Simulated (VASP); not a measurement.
A run of VASP 6.6.1:

File INCAR:

```
SYSTEM = ZnS
  PREC = Accurate
  ENCUT = 520
  EDIFF = 1E-6
  ISMEAR = 0
  SIGMA = 0.05
  LREAL = .False.
  LASPH = .True.
  NELM = 60
  ALGO = Normal
  ISIF = 2
  LWAVE = .False.
  LCHARG = .False.
  GGA = PE
  NBANDS = 46
```

The input KPOINTS:

```
regular mesh
0
Gamma
  6 6 6
  0 0 0
```

POSCAR

```
ZnS
1.0
    5.4093000000      0.0000000000      0.0000000000
    0.0000000000     -5.4093000000      0.0000000000
    0.0000000000      0.0000000000     -5.4093000000
Zn S
4 4
Direct
    0.0000000000      0.5000000000      0.5000000000
    0.5000000000      0.0000000000      0.5000000000
    0.5000000000      0.5000000000      0.0000000000
    0.0000000000      0.0000000000      0.0000000000
    0.7500000000      0.7438439354      0.7500000000
    0.2500000000      0.2500000000      0.7500000000
    0.2500000000      0.7500000000      0.2500000000
    0.7500000000      0.2500000000      0.2500000000
```

Potentials or basis: VASP PAW PBE potentials, release 64 (Zn, S).

Command:

```console
$ cat potpaw_PBE.64/Zn/POTCAR potpaw_PBE.64/S/POTCAR > POTCAR
$ mpirun -np 1 vasp_std > vasp.out
```

Hardware: 1 thread of Intel(R) Xeon(R) Platinum 8488C (Sapphire Rapids), with other jobs on the host.

Estimate the wall time of this run.

Wall time 6.6 min on 1 thread of Intel(R) Xeon(R) Platinum 8488C (Sapphire Rapids), with other jobs on the host, peak memory 0.43 GiB. Counts: scf iterations 15, k points 52.
